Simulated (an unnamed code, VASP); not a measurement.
## Si2Mo in VASP and in the unnamed code

```
Si Mo
1.0
    -1.60842    1.60842    3.93651
     1.60842   -1.60842    3.93651
     1.60842    1.60842   -3.93651
Si Mo
2 1
Direct
  0.25267 0.41753 0.00000
  0.58247 0.74733 0.00000
  0.00000 0.00000 0.00000
```

Change from the starting cell: all Si atoms moved +0.375 Å, as atom 1 along Cartesian [1 -1 0].

Alike in both runs: task single point; functional PBE; k mesh 20 × 20 × 20; occupations gaussian, width 0.15 eV; no spin polarisation.

```csv
,VASP,unnamed code
version,VASP 6.6.1,unnamed code
potentials or method,"VASP PAW PBE potentials, release 64 (Si, Mo_sv)","scalar-relativistic, plane waves, PAW"
plane-wave cutoff (eV),520,420
valence electrons in the cell,22,22
```

```csv
,VASP,unnamed code,unnamed code less VASP
gap on the k mesh at the Fermi level (eV),none,none,-
pressure (GPa),10.2,10.0,-0.21
"traceless stress, the component that is largest in VASP (GPa)",-11.97,-11.91,+0.066
rms of the force components (eV/Å),2.002,1.991,-0.0105
```

Atom by atom the forces differ by 0.011 eV/Å (rms over components). A gap of «none» marks a metal or a gap that the smearing closes. The functional is the same, so the differences come from potentials, cutoffs and numerics.

Cost of the runs:

|  | VASP | unnamed code |
| --- | --- | --- |
| wall time | not given | 78 s |
| run on | 1 core | 1 thread |
| processor | virtual AMD Turin | Arm Neoverse V2 |
| launch command | `mpirun -np 1 vasp_std > vasp.out` | `dft run input.yaml --threads 1 --pin off --max-ram 2560MiB --backend cpu --events-out ev --progress --plain --runs-dir out` |

Each run was timed once on a shared host, so it is rough. A time includes anything else that the run computed. The unnamed code was a development build. These times show the scale of the cost.
